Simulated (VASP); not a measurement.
# Zr5N (P6/mmm) in VASP: notebook, part 2 of 2

VASP 6.6.1. The steps go on from the part before.

## (4) Relaxation of cell and atoms, PBE

This run uses another cell than the first one, of 16.10 Å³/atom.

The input, INCAR:

```
SYSTEM = Zr5N
ALGO = Normal
EDIFF = 1E-7
EDIFFG = -0.04
ENCUT = 600
GGA = PE
IBRION = 2
ISIF = 3
ISMEAR = 0
LASPH = .TRUE.
LCHARG = .FALSE.
LREAL = .FALSE.
LWAVE = .FALSE.
NELM = 80
NSW = 90
PREC = Accurate
SIGMA = 0.1
```

The input, KPOINTS:

```
k-points
0
G
  6 6 4
  0 0 0
```

The input, POSCAR:

```
Zr5N
1.0
    5.2091114500      0.0000000000      0.0000000000
   -2.6045557200      4.5112228500      0.0000000000
    0.0000000000      0.0000000000      4.1099724500
Zr N
5 1
Direct
    0.0000000000      0.5000000000      0.5000000000
    0.3333333300      0.6666666700      0.0000000000
    0.6666666700      0.3333333300      0.0000000000
    0.5000000000      0.0000000000      0.5000000000
    0.5000000000      0.5000000000      0.5000000000
    0.0000000000      0.0000000000      0.0000000000
```

Potentials or basis: VASP PAW PBE potentials, release 64 (Zr_sv, N).

Command:

```
$ cat potpaw_PBE.64/Zr_sv/POTCAR potpaw_PBE.64/N/POTCAR > POTCAR
$ mpirun -np 1 vasp_std > vasp.out
```

OUTCAR:

```text
SYSTEM = Zr5N
   EDIFF = 1E-7
   EDIFFG = -0.04
   ENCUT = 600
   GGA = PE
   IBRION = 2
   ISIF = 3
   ISMEAR = 0
   LASPH = .TRUE.
   LREAL = .FALSE.
   NELM = 80
   NSW = 90
   PREC = Accurate

 ion  position               nearest neighbor table
   1  0.000  0.500  0.500-   2 2.55   3 2.55   2 2.55   3 2.55   5 2.60   5 2.60   4 2.60   4 2.60

   2  0.333  0.667  0.000-   1 2.55   1 2.55   4 2.55   4 2.55   5 2.55   5 2.55   3 3.01   3 3.01
                             3 3.01
   3  0.667  0.333  0.000-   1 2.55   1 2.55   4 2.55   4 2.55   5 2.55   5 2.55   2 3.01   2 3.01
                             2 3.01
   4  0.500  0.000  0.500-   2 2.55   3 2.55   2 2.55   3 2.55   5 2.60   5 2.60   1 2.60   1 2.60

   5  0.500  0.500  0.500-   2 2.55   3 2.55   2 2.55   3 2.55   1 2.60   1 2.60   4 2.60   4 2.60

   6  0.000  0.000  0.000-

  LATTYP: Found a hexagonal cell.
 ALAT       =     5.2091114500
 C/A-ratio  =     0.7889968355

  Lattice vectors:

 A1 = (   5.2091114500,   0.0000000000,   0.0000000000)
 A2 = (  -2.6045557200,   4.5112228500,   0.0000000000)
 A3 = (   0.0000000000,   0.0000000000,   4.1099724500)

Analysis of symmetry for initial positions (statically):
=====================================================================
 Subroutine PRICEL returns:
 Original cell was already a primitive cell.

[... 146 lines left out ...]
  volume/ion in A,a.u.               =      16.10       108.63
  Fermi-wavevector in a.u.,A,eV,Ry     =   1.434653  2.711102 28.003926  2.058230
  Thomas-Fermi vector in A             =   2.554038
   LORBIT       =      0    0 simple, 1 ext, 2 COOP (PROOUT), +10 PAW based schemes
   GGA     = PE    functional components
   LHFCALC =     F    Hartree Fock is set to
   AEXX    =    0.0000 exact exchange contribution
   IVDW    =     0    specifies the selected vdW correction
   LEPSILON=     F    determine dielectric tensor
   LRPA    =     F    only Hartree local field effects (RPA)
 conjugate gradient relaxation of ions
 non-spin polarized calculation
 Gauss-broadening in eV      SIGMA  =   0.10
  energy-cutoff  :      600.00
  volume of cell :       96.58
 maximum number of plane-waves:      3269
 NGX is ok and might be reduce to    42

--------------------------------------- Ionic step        1  -------------------------------------------

 number of electron      65.0000001 magnetization

 Free energy of the ion-electron system (eV)
  ---------------------------------------------------
  ext. energy  EPLUGINS =         0.00000000
  ---------------------------------------------------
  free energy    TOTEN  =       -36.40425802 eV

  energy without entropy =      -36.38528361  energy(sigma->0) =      -36.39477082

 E-fermi :  11.0925     XC(G=0): -12.0653

 val. band max:       11.0417772107   @ k =   0.3333   0.1667   0.2500
 cond. band min:      11.1365082215   @ k =   0.5000   0.0000   0.2500
 fundamental gap:      0.0947310108
 Fermi energy:        11.0924739563
[... 2088 lines left out ...]
--------------------------------------- Ionic step        9  -------------------------------------------

 number of electron      64.9999998 magnetization

 Free energy of the ion-electron system (eV)
  ---------------------------------------------------
  ext. energy  EPLUGINS =         0.00000000
  ---------------------------------------------------
  free energy    TOTEN  =       -42.07353617 eV

  energy without entropy =      -42.02301439  energy(sigma->0) =      -42.04827528

 E-fermi :   6.8180     XC(G=0): -10.3268

 val. band max:        6.8122058826   @ k =   0.3333   0.3333   0.5000
 cond. band min:       6.8259588057   @ k =   0.1667   0.1667   0.2500
 fundamental gap:      0.0137529232
 Fermi energy:         6.8180498141
[... 913 lines left out ...]
  FREE ENERGIE OF THE ION-ELECTRON SYSTEM (eV)
  ---------------------------------------------------
  free  energy   TOTEN  =       -42.0735361658 eV

  energy  without entropy=      -42.0230143937  energy(sigma->0) =      -42.04827528

 reached required accuracy - stopping structural energy minimisation
```

OSZICAR:

```text
N       E                     dE             d eps       ncg     rms          rms(c)
DAV:   1     0.814619834968E+03    0.81462E+03   -0.38327E+04  1638   0.190E+03
DAV:   2     0.327625039503E+02   -0.78186E+03   -0.76176E+03  1810   0.547E+02
DAV:   3    -0.312825569704E+02   -0.64045E+02   -0.61167E+02  2572   0.121E+02
[... 134 lines left out ...]
DAV:   9    -0.420735336806E+02   -0.48202E-05   -0.74018E-06  2371   0.145E-02    0.841E-03
DAV:  10    -0.420735358542E+02   -0.21736E-05   -0.15125E-06  2188   0.711E-03    0.177E-03
DAV:  11    -0.420735360114E+02   -0.15721E-06   -0.11300E-07  1288   0.175E-03    0.306E-04
DAV:  12    -0.420735361282E+02   -0.11683E-06   -0.24766E-08  1036   0.895E-04    0.261E-04
DAV:  13    -0.420735361658E+02   -0.37533E-07   -0.12221E-08  1008   0.475E-04
   9 F= -.42073536E+02 E0= -.42048275E+02  d E =-.239553E-02
```

CONTCAR:

```text
Zr5N
   1.00000000000000
     5.6093692211364887    0.0000000003527920    0.0000000000000000
    -2.8046846048785272    4.8578562483180612    0.0000000000000000
     0.0000000000000000   -0.0000000000000000    5.1917589317139026
  Zr              N
     5     1
Direct
     0.0000000000000000    0.5000000000000000    0.5000000000000000
     0.3333333300000021    0.6666666699999979    0.0000000000000000
     0.6666666699999979    0.3333333300000021    0.0000000000000000
     0.5000000000000000    0.0000000000000000    0.5000000000000000
     0.5000000000000000    0.5000000000000000    0.5000000000000000
     0.0000000000000000    0.0000000000000000    0.0000000000000000

  0.00000000E+00  0.00000000E+00  0.00000000E+00
  0.00000000E+00  0.00000000E+00  0.00000000E+00
  0.00000000E+00  0.00000000E+00  0.00000000E+00
  0.00000000E+00  0.00000000E+00  0.00000000E+00
  0.00000000E+00  0.00000000E+00  0.00000000E+00
  0.00000000E+00  0.00000000E+00  0.00000000E+00
```

Run time: 10 min. Hardware: 1 thread of AMD EPYC 9R45 (Zen 5), shared host; peak memory 0.26 GiB.

Results:

- Free energy: -42.0735 eV
- Relaxed volume: 23.58 Å³/atom
- Relaxed cell: a = 5.609 Å, b = 5.609 Å, c = 5.192 Å, α = 90.00°, β = 90.00°, γ = 120.00°
- Space group after relaxing (to 0.1 Å): P6/mmm (No. 191)
- Energy gained by relaxing: 944.9 meV/atom
- Ionic steps: 9
- Pressure after relaxing: 0.0 GPa
- Band gap on the k mesh: zero (an odd number of electrons rules out a gap without spin polarisation)

Step by step:
| step | energy change (eV) | largest force (eV/Å) | pressure (GPa) | volume (Å³) |
| --- | --- | --- | --- | --- |
| 1 | 0.0000 | 0.0000 | 50.59 | 96.58 |
| 2 | -3.8181 | 0.0000 | -11.12 | 185.99 |
| 3 | -5.5605 | 0.0000 | 0.04 | 142.96 |
| 4 | -5.5613 | 0.0000 | -0.44 | 144.06 |
| 5 | -5.6078 | 0.0000 | -0.28 | 143.24 |
| 6 | -5.6665 | 0.0000 | 0.51 | 140.53 |
| 7 | -5.6669 | 0.0000 | 0.57 | 140.29 |
| 8 | -5.6668 | 0.0000 | -0.62 | 142.69 |
| 9 | -5.6693 | 0.0000 | -0.03 | 141.47 |

Final structure:
```xyz
6
Lattice="5.6094 0.0000 0.0000 -2.8047 4.8579 0.0000 0.0000 0.0000 5.1918" Properties=species:S:1:pos:R:3 pbc="T T T"
Zr   -1.4023    2.4289    2.5959
Zr    0.0000    3.2386    0.0000
Zr    2.8047    1.6193    0.0000
Zr    2.8047    0.0000    2.5959
Zr    1.4023    2.4289    2.5959
N     0.0000    0.0000    0.0000
```

Caveat: the k points lie up to 0.30 Å⁻¹ apart in the final cell, too coarse for converged energies and pressures of a metal; the volume moved by over 15 % at a fixed basis, so the end points are rough.

## (5) Summary

| task | cell | cutoff (eV) | gap on the mesh (eV) | pressure (GPa) |
| --- | --- | --- | --- | --- |
| single point | a = 5.575, b = 5.575, c = 5.269 Å, angles 90.0, 90.0, 120.0°, 6 atoms | 520 | none | -0.1 |
| single point | a = 5.209, b = 5.209, c = 4.110 Å, angles 90.0, 90.0, 120.0°, 6 atoms | 520 | none | 50.6 |
| relaxation of cell and atoms | relaxed from a = 5.209, b = 5.209, c = 4.110 Å, angles 90.0, 90.0, 120.0°, 6 atoms | 600 | none | 0.0 |

Alike in all rows: level PBE; potentials or basis VASP PAW PBE potentials, release 64 (Zr_sv, N); no spin polarisation; k mesh 6 × 6 × 4; smearing gaussian 0.1 eV.

Caveats: some runs use coarse meshes; the volume moved by over 15 % at a fixed basis, so the end points are rough (at least some runs).

Total energies depend on the potentials used, so only differences within one code and one set of settings carry meaning.

The gap in the log of VASP goes by the Fermi energy; the results here count the filled bands.